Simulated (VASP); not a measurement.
The system is Sn2TeO3.

```
Sn Te O
1.0
     4.21173    0.00000    0.00000
    -2.10586    3.64746    0.00000
     0.00000    0.00000    7.39060
Sn Te O
2 1 3
Direct
  0.00000 0.00000 0.70017
  0.00000 0.00000 0.29983
  0.00000 0.00000 0.00000
  0.40194 0.00000 0.00000
  0.00000 0.40194 0.00000
  0.59806 0.59806 0.00000
```

The cell was generated, and may not be a known phase.

- Program: VASP 6.6.1
- Task: relaxation of cell and atoms
- Functional: PBE
- Potentials or basis: VASP PAW PBE potentials, release 64 (Sn_d, Te, O)
- Cutoff: 600 eV
- k mesh: 3 × 3 × 2
- Occupations: gaussian, width 0.15 eV
- Spin: no spin polarisation

At the start: pressure 57.7 GPa; volume 18.92 Å³/atom.

**Question.** How do energy, volume and symmetry change on relaxing?

**Answer.** Over 18 steps the energy falls by 1723.1 meV/atom and the volume is 31.60 Å³/atom (+67.0 %); space group P-62m (No. 189, to 0.1 Å) before and after.

Step by step:
| step | energy change (eV) | largest force (eV/Å) | pressure (GPa) | volume (Å³) |
| --- | --- | --- | --- | --- |
| 1 | 0.0000 | 15.1420 | 57.68 | 113.54 |
| 2 | -0.3296 | 10.1269 | -7.64 | 264.39 |
| 3 | -8.6447 | 3.1407 | -1.38 | 163.75 |
| 4 | -8.8025 | 2.7971 | -0.43 | 159.64 |
| 5 | -9.0134 | 1.6226 | 3.81 | 146.84 |
| 6 | -9.0120 | 1.8586 | 2.98 | 149.02 |
| 7 | -9.5688 | 1.3730 | -0.11 | 159.92 |
| 8 | -9.5747 | 1.3741 | -0.33 | 161.12 |
| 9 | -9.8319 | 0.7750 | 1.32 | 162.89 |
| 10 | -9.8948 | 0.7048 | 2.91 | 163.97 |
| 11 | -10.0293 | 0.5511 | 2.52 | 167.91 |
| 12 | -10.2349 | 0.9315 | 2.39 | 179.92 |
| 13 | -10.2428 | 1.1405 | 2.55 | 183.41 |
| 14 | -10.3120 | 0.5620 | -0.89 | 191.02 |
| 15 | -10.3234 | 0.3232 | -0.01 | 188.85 |
| 16 | -10.3286 | 0.2149 | -0.05 | 189.12 |
| 17 | -10.3357 | 0.0984 | -0.13 | 189.93 |
| 18 | -10.3386 | 0.0604 | 0.11 | 189.59 |

Final structure:
```xyz
6
Lattice="4.9611 0.0000 0.0000 -2.4805 4.2964 0.0000 0.0000 0.0000 8.8946" Properties=species:S:1:pos:R:3 pbc="T T T"
Sn    0.0000    0.0000    5.8354
Sn    0.0000    0.0000    3.0592
Te    0.0000    0.0000    0.0000
O     1.8268    0.0000    0.0000
O    -0.9134    1.5820    0.0000
O     1.5671    2.7144    0.0000
```

Caveat: the k points lie up to 0.49 Å⁻¹ apart in the final cell, too coarse for converged energies and pressures of a metal; the volume moved by over 15 % at a fixed basis, so the end points are rough; the relaxation stopped at a loose force limit of 0.08 eV/Å, so its end isn't a converged minimum.

Time and hardware: the PBE cell relaxation behind this (6 atoms in its input) took 12 min of wall time on one MPI rank of Intel Xeon 8481C. Launch command: `mpirun -np 1 vasp_std > vasp.out`. The host was shared with other jobs, which can slow a run.
